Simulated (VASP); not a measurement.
A run of VASP 6.6.1 is set up as follows.

The input POSCAR:

```
K
1.0
    4.3112069062      0.0000000000      0.0000000000
    0.0000000000      4.3112069062      0.0000000000
    0.0000000000      0.0000000000      4.3112069062
K
1
Direct
    0.0000000000      0.0000000000      0.0000000000
```

The input INCAR.step1:

```
SYSTEM = K
PREC = Accurate
ENCUT = 550
ISMEAR = 0
SIGMA = 0.1
LREAL = .False.
LASPH = .True.
NELM = 120
NBANDS = 10
GGA = PE
ALGO = Normal
EDIFF = 1E-5
LWAVE = .True.
LCHARG = .False.
GGA_COMPAT = .False.
```

File INCAR.step2:

```
SYSTEM = K
PREC = Accurate
ENCUT = 550
EDIFF = 1E-6
ISMEAR = 0
SIGMA = 0.1
LREAL = .False.
LASPH = .True.
NELM = 120
ALGO = Normal
ISIF = 2
LWAVE = .False.
LCHARG = .True.
METAGGA = R2SCAN
LMIXTAU = .True.
LELF = .True.
LVHAR = .True.
NBANDS = 10
ISTART = 1
GGA_COMPAT = .False.
```

Contents of KPOINTS:

```
regular mesh
0
Gamma
  4 4 4
  0 0 0
```

Potentials or basis: VASP PAW PBE potentials, release 64 (K_sv).

Launch:

```sh
$ cat potpaw_PBE.64/K_sv/POTCAR > POTCAR
$ cp INCAR.step1 INCAR
$ mpirun -np 1 vasp_std > vasp.out
$ cp INCAR.step2 INCAR
$ mpirun -np 1 vasp_std > vasp.out
```

Q: Predict the pressure.

A: 0.0 GPa.

Q: What does it give for the band gap on the k mesh?

A: Zero (an odd number of electrons rules out a gap without spin polarisation).

Caveat: the k points lie up to 0.36 Å⁻¹ apart, too coarse for converged energies and pressures of a metal; the PAW data sets were made with another functional, which shifts forces and pressure a little.

The r2SCAN single point behind this needed 53 s (wall time) on one MPI rank of Intel Xeon 8481C. The host was shared, so the time is rough.
